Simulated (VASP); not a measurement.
A run of VASP 6.6.1 is set up as follows.

INCAR

```
SYSTEM = TaO3
  ALGO = Normal
  DIPOL = 0.5 0.5 0.305
  EDIFF = 1E-6
  ENCUT = 520
  GGA = PE
  GGA_COMPAT = .FALSE.
  IDIPOL = 3
  ISIF = 2
  ISMEAR = 0
  ISPIN = 2
  IVDW = 12
  LASPH = .TRUE.
  LCHARG = .FALSE.
  LDIPOL = .TRUE.
  LMAXMIX = 4
  LORBIT = 11
  LREAL = .FALSE.
  LWAVE = .FALSE.
  MAGMOM = 0 0 0 2
  NBANDS = 26
  NELM = 200
  NELMDL = -8
  PREC = Accurate
  SIGMA = 0.1
```

File KPOINTS:

```
k-points
0
G
  9 9 1
  0 0 0
```

File POSCAR:

```
TaO3
1.0
    3.0283507987      0.0000000000      0.0000000000
   -1.5141753994      2.6226287233      0.0000000000
    0.0000000000      0.0000000000     19.2525760668
Ta O
1 3
Direct
    0.0000000000      0.0000000000      0.2662650450
    0.3333333333      0.6666666667      0.3247656856
    0.6666666667      0.3333333333      0.2077644044
    0.7777777778      0.2222222222      0.4218955447
```

Potentials or basis: VASP PAW PBE potentials, release 64 (Ta_pv, O).

The run is started by

```sh
$ cat potpaw_PBE.64/Ta_pv/POTCAR potpaw_PBE.64/O/POTCAR > POTCAR
$ mpirun -np 1 vasp_std > vasp.out
```

Problem. Estimate the site moments.

Solution. Ta -0.10; O +0.04, -0.01, +1.50 μB.

Problem. What does it give for the dispersion energy per atom?

Solution. -0.135 eV.

Problem. What does it give for the largest force?

Solution. 1.234 eV/Å.

Problem. Predict the net moment.

Solution. 1.75 μB per cell.

Forces in eV/Å, atoms in the order of the input:
```
Ta   0.223 -0.129  0.716
O   -0.263  0.152 -1.196
O   -0.096  0.056 -0.045
O    0.137 -0.079  0.525
```

Time and hardware: the PBE+D3(BJ) single point behind this (4 atoms in its input) needed 10 min (wall time) on one MPI rank of virtual AMD Turin. The host was shared with other jobs, which can slow a run.
